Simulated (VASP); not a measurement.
# SrO (P6_3/mmc) in VASP: further runs, part 2 of 2

VASP 6.6.1. Earlier steps stand in the parts before.

## Step 4: Single point, HSE06

Contents of POSCAR:

```
SrO
1.0
    4.2700252752      0.0000000000      0.0000000000
   -2.1350126376      3.6979503631      0.0000000000
    0.0000000000      0.0000000000      5.1444569814
Sr O
2 2
Direct
    0.3333333333      0.6666666667      0.2500000000
    0.6666666667      0.3333333333      0.7500000000
    0.6666666667      0.3333333333      0.2500000000
    0.3333333333      0.6666666667      0.7500000000
```

Contents of INCAR.step1:

```
  ALGO = Normal
  EDIFF = 1E-5
  ENCUT = 520
  GGA = PE
  ISIF = 2
  ISMEAR = 0
  KPAR = 4
  LASPH = T
  LREAL = F
  LWAVE = T
  NBANDS = 24
  NELM = 100
  PREC = Accurate
  SIGMA = 0.01
```

Contents of INCAR.step2:

```
  ALGO = Normal
  EDIFF = 1E-7
  ENCUT = 520
  GGA = PE
  HFSCREEN = 0.2079
  ISIF = 2
  ISMEAR = 0
  ISTART = 1
  KPAR = 4
  LASPH = T
  LCHARG = T
  LHFCALC = T
  LREAL = F
  LVHAR = T
  LWAVE = F
  NBANDS = 24
  NELM = 100
  PREC = Accurate
  PRECFOCK = Normal
  SIGMA = 0.01
```

Contents of KPOINTS:

```
k-points
0
Gamma
  6 6 4
```

Potentials or basis: VASP PAW PBE potentials, release 64 (Sr_sv, O).

The run is started by

```bash
cat potpaw_PBE.64/Sr_sv/POTCAR potpaw_PBE.64/O/POTCAR > POTCAR
cp INCAR.step1 INCAR
mpirun -np 4 vasp_std > vasp.out
cp INCAR.step2 INCAR
mpirun -np 4 vasp_std > vasp.out
```

OUTCAR:

```text
EDIFF = 1E-7
   ENCUT = 520
   GGA = PE
   HFSCREEN = 0.2079
   ISIF = 2
   ISMEAR = 0
   ISTART = 1
   LASPH = T
   LHFCALC = T
   LREAL = F
   NELM = 100
   PREC = Accurate
   PRECFOCK = Normal

 ion  position               nearest neighbor table
   1  0.333  0.667  0.250-   3 2.47   3 2.47   3 2.47   4 2.57   4 2.57   2 3.56   2 3.56   2 3.56
                             2 3.56   2 3.56   2 3.56
   2  0.667  0.333  0.750-   4 2.47   4 2.47   4 2.47   3 2.57   3 2.57   1 3.56   1 3.56   1 3.56
                             1 3.56   1 3.56   1 3.56
   3  0.667  0.333  0.250-   1 2.47   1 2.47   1 2.47   2 2.57   2 2.57
   4  0.333  0.667  0.750-   2 2.47   2 2.47   2 2.47   1 2.57   1 2.57

  LATTYP: Found a hexagonal cell.
 ALAT       =     4.2700252752
 C/A-ratio  =     1.2047837307

  Lattice vectors:

 A1 = (   4.2700252752,   0.0000000000,   0.0000000000)
 A2 = (  -2.1350126376,   3.6979503631,   0.0000000000)
 A3 = (   0.0000000000,   0.0000000000,   5.1444569814)

Analysis of symmetry for initial positions (statically):
=====================================================================
 Subroutine PRICEL returns:
 Original cell was already a primitive cell.

 Routine SETGRP: Setting up the symmetry group for a
 hexagonal supercell.

 Subroutine GETGRP returns: Found 24 space group operations
 (whereof 12 operations were pure point group operations)
 out of a pool of 24 trial point group operations.

The static configuration has the point symmetry D_3d.
 The point group associated with its full space group is D_6h.

Analysis of symmetry for dynamics (positions and initial velocities):
=====================================================================
 Subroutine PRICEL returns:
 Original cell was already a primitive cell.
[... 132 lines left out ...]
  Thomas-Fermi vector in A             =   2.335937
   LORBIT       =      0    0 simple, 1 ext, 2 COOP (PROOUT), +10 PAW based schemes
   GGA     = PE    functional components
   LHFCALC =     T    Hartree Fock is set to
   PRECFOCK=normal    Normal, Fast or Accurate (Low or Medium for compatibility)
   ENCUT4O =  -1.0   cutoff for four orbital integrals eV
   NKREDX  =     1    reduce k-point grid by
   NKREDY  =     1    reduce k-point grid by
   NKREDZ  =     1    reduce k-point grid by
   AEXX    =    0.2500 exact exchange contribution
   HFSCREEN=    0.2079 screening length (either q_TF or 0.3 A-1)
   HFSCREENC=   0.2079 screening length for correlation (either q_TF or 0.3 A-1)
   ENCUTFOCK=  -1.0 apply spherical cutoff to Coloumb kernel
   IVDW    =     0    specifies the selected vdW correction
   LEPSILON=     F    determine dielectric tensor
   LRPA    =     F    only Hartree local field effects (RPA)
 non-spin polarized calculation
 Gauss-broadening in eV      SIGMA  =   0.01
  energy-cutoff  :      520.00
  volume of cell :       81.23
 maximum number of plane-waves:      2208
 NGX is ok and might be reduce to    32

 number of electron      32.0000008 magnetization

 Free energy of the ion-electron system (eV)
  ---------------------------------------------------
  ext. energy  EPLUGINS =         0.00000000
  ---------------------------------------------------
  free energy    TOTEN  =       -28.11342616 eV

  energy without entropy =      -28.11342616  energy(sigma->0) =      -28.11342616

 E-fermi :  -0.1950     XC(G=0):  -7.4055

 val. band max:       -0.2526118042   @ k =   0.0000   0.0000   0.0000
 cond. band min:       3.7297524335   @ k =   0.0000   0.0000   0.0000
 fundamental gap:      3.9823642377
 Fermi energy:        -0.1949682984

 k-point     1 :       0.0000    0.0000    0.0000
  band No.  band energies     occupation
      1     -34.5932      2.00000
      2     -34.4121      2.00000
      3     -16.7503      2.00000
      4     -16.7475      2.00000
      5     -15.9036      2.00000
      6     -15.4725      2.00000
[... 556 lines left out ...]
     23      10.8264      0.00000
     24      10.8264      0.00000

------------------------ aborting loop because EDIFF is reached ----------------------------------------

  FORCE on cell =-STRESS in cart. coord.  units (eV):
  Direction    XX          YY          ZZ          XY          YZ          ZX
  --------------------------------------------------------------------------------------
  -------------------------------------------------------------------------------------
  Total        0.0652115      0.0652115      0.0724085      0.0000000     -0.0000000     -0.0000000
  in kB        1.2861865      1.2861865      1.4281346      0.0000000     -0.0000000     -0.0000000
  external PRESSURE =       1.3335025 kB  Pullay stress =       0.0000000 kB

 VOLUME and BASIS-vectors are now :
 -----------------------------------------------------------------------------
  energy-cutoff  :      520.00
  volume of cell :       81.23
      direct lattice vectors                 reciprocal lattice vectors
     4.270025275  0.000000000  0.000000000     0.234190651  0.135210036  0.000000000
    -2.135012638  3.697950363  0.000000000     0.000000000  0.270420071  0.000000000
     0.000000000  0.000000000  5.144456981     0.000000000  0.000000000  0.194383976

 POSITION                                       TOTAL-FORCE (eV/Angst)
 -----------------------------------------------------------------------------------
     -0.00000      2.46530      1.28611        -0.000000      0.000000     -0.000000
      2.13501      1.23265      3.85834         0.000000     -0.000000     -0.000000
      2.13501      1.23265      1.28611        -0.000000     -0.000000     -0.000000
     -0.00000      2.46530      3.85834         0.000000      0.000000      0.000000
 -----------------------------------------------------------------------------------
    total drift:                                0.000000      0.000000     -0.000000

  FREE ENERGIE OF THE ION-ELECTRON SYSTEM (eV)
  ---------------------------------------------------
  free  energy   TOTEN  =       -28.1134261617 eV

  energy  without entropy=      -28.1134261617  energy(sigma->0) =      -28.11342616
```

OUTCAR.step1:

```text
EDIFF = 1E-5
   ENCUT = 520
   GGA = PE
   ISIF = 2
[... 796 lines left out ...]
     -0.00000      2.46530      1.28611        -0.000000      0.000000      0.000000
      2.13501      1.23265      3.85834         0.000000      0.000000     -0.000000
      2.13501      1.23265      1.28611        -0.000000     -0.000000      0.000000
     -0.00000      2.46530      3.85834         0.000000      0.000000      0.000000
 -----------------------------------------------------------------------------------
    total drift:                               -0.000000      0.000000     -0.000000

  FREE ENERGIE OF THE ION-ELECTRON SYSTEM (eV)
  ---------------------------------------------------
  free  energy   TOTEN  =       -23.8944408845 eV

  energy  without entropy=      -23.8944408845  energy(sigma->0) =      -23.89444088
```

OSZICAR.step1:

```text
N       E                     dE             d eps       ncg     rms          rms(c)
DAV:   1     0.195925069239E+03    0.19593E+03   -0.16131E+04  1008   0.125E+03
DAV:   2    -0.169870575073E+02   -0.21291E+03   -0.19884E+03  1448   0.288E+02
DAV:   3    -0.292808738453E+02   -0.12294E+02   -0.12214E+02  1568   0.656E+01
DAV:   4    -0.296815658614E+02   -0.40069E+00   -0.40046E+00  1384   0.921E+00
DAV:   5    -0.296856916691E+02   -0.41258E-02   -0.41256E-02  1432   0.984E-01    0.239E+01
DAV:   6    -0.241901218758E+02    0.54956E+01   -0.25847E+01  1136   0.265E+01    0.288E+01
DAV:   7    -0.239995088349E+02    0.19061E+00   -0.19445E+00  1360   0.794E+00    0.170E+01
DAV:   8    -0.238886225329E+02    0.11089E+00   -0.53848E-01  1192   0.503E+00    0.256E+00
DAV:   9    -0.238866391959E+02    0.19833E-02   -0.55042E-02  1392   0.147E+00    0.514E-01
DAV:  10    -0.238935739521E+02   -0.69348E-02   -0.70290E-03  1072   0.497E-01    0.224E-01
DAV:  11    -0.238941091021E+02   -0.53515E-03   -0.19972E-03  1360   0.236E-01    0.120E-01
DAV:  12    -0.238944440659E+02   -0.33496E-03   -0.58010E-04  1056   0.123E-01    0.346E-02
DAV:  13    -0.238944408845E+02    0.31814E-05   -0.27409E-05  1144   0.305E-02
   1 F= -.23894441E+02 E0= -.23894441E+02  d E =-.491236E-58
```

It took 40 min on 4 MPI ranks of AMD EPYC 9R45 (Zen 5), shared host; peak memory 0.33 GiB.

Results:

```yaml
Free_energy: -28.1134 eV
Pressure: 0.1 GPa
Band_gap_on_the_k_mesh: 3.98 eV
```

Caveat: the PAW data sets were made with another functional, which shifts forces and pressure a little.

## Step 5: Summary

| level | potentials or basis | cell | k mesh | smearing | grid for exact exchange (PRECFOCK) | share of exact exchange | screening parameter | gap on the mesh (eV) | pressure (GPa) |
| --- | --- | --- | --- | --- | --- | --- | --- | --- | --- |
| LDA | VASP PAW LDA potentials, release 64 (Sr_sv, O) | a = 4.270, b = 4.270, c = 5.144 Å, angles 90.0, 90.0, 120.0°, 4 atoms | 12 × 12 × 6 | gaussian 0.01 eV | - | - | - | 2.46 | -3.7 |
| HSE06 | VASP PAW PBE potentials, release 64 (Sr_sv, O) | a = 4.264, b = 4.264, c = 5.138 Å, angles 90.0, 90.0, 120.0°, 4 atoms | 6 × 6 × 4 | fermi-dirac 0.02 eV | Normal | 0.25 | 0.2079 1/Å | 4.00 | 0.5 |
| HSE06 | VASP PAW PBE potentials, release 64 (Sr_sv, O) | a = 4.270, b = 4.270, c = 5.144 Å, angles 90.0, 90.0, 120.0°, 4 atoms | 6 × 6 × 4 | gaussian 0.01 eV | Normal | 0.25 | 0.2079 1/Å | 3.98 | 0.1 |

Alike in all rows: task single point; no spin polarisation; cutoff (eV) 520.

Caveats: the PAW data sets were made with another functional, which shifts forces and pressure a little (at least some runs); the cell stands under tension (at least some runs).

Total energies depend on the potentials used, so only differences within one code and one set of settings carry meaning.
